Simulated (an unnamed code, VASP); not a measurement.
**NaSrBr3: VASP beside the unnamed code**

```
CELL_PARAMETERS angstrom
5.92768 0.11855 0.00000
0.11855 5.92768 0.00000
0.00000 0.00000 5.92768
ATOMIC_POSITIONS crystal
Na 0.00000 0.00000 0.00000
Sr 0.50000 0.50000 0.50000
Br 0.50000 0.50000 0.00000
Br 0.50000 0.00000 0.50000
Br 0.00000 0.50000 0.50000
```

Change from the starting cell: shear_xy strain +4.0%.

Alike in both runs: task single point; functional HSE06; k mesh 4 × 4 × 4; no spin polarisation.

|  | VASP | unnamed code |
| --- | --- | --- |
| version | VASP 6.6.1 | unnamed code |
| potentials or method | VASP PAW PBE potentials, release 64 (Na_pv, Sr_sv, Br) | plane waves, PAW |
| plane-wave cutoff (eV) | 520 | 420 |
| occupations | gaussian, width 0.01 eV | fixed |
| valence electrons in the cell | 38 | 40 |

```csv
,VASP,unnamed code,unnamed code less VASP
gap on the k mesh at the Fermi level (eV),4.07,4.07,+0.001
pressure (GPa),0.2,0.1,-0.05
"traceless stress, the component that is largest in VASP (GPa)",-0.12,-0.12,-0.002
```

VASP's potentials hold 38 valence electrons a cell and the unnamed code's 40, so a difference there can come from the potentials and not from the codes. The unnamed code's warnings: stress exchange threshold loose, stress scf threshold loose.

Time and hardware:

- unnamed code: 111 s of wall time on 4 threads of an Arm Neoverse V1, started by `dft run input.yaml --threads 4 --pin off --max-ram 4608MiB --backend cpu --events-out ev --progress --plain --runs-dir out`.

Each time is that of a single run on a host shared with other jobs, which can slow it. A run may also have computed things that aren't shown. The unnamed code was a development build.
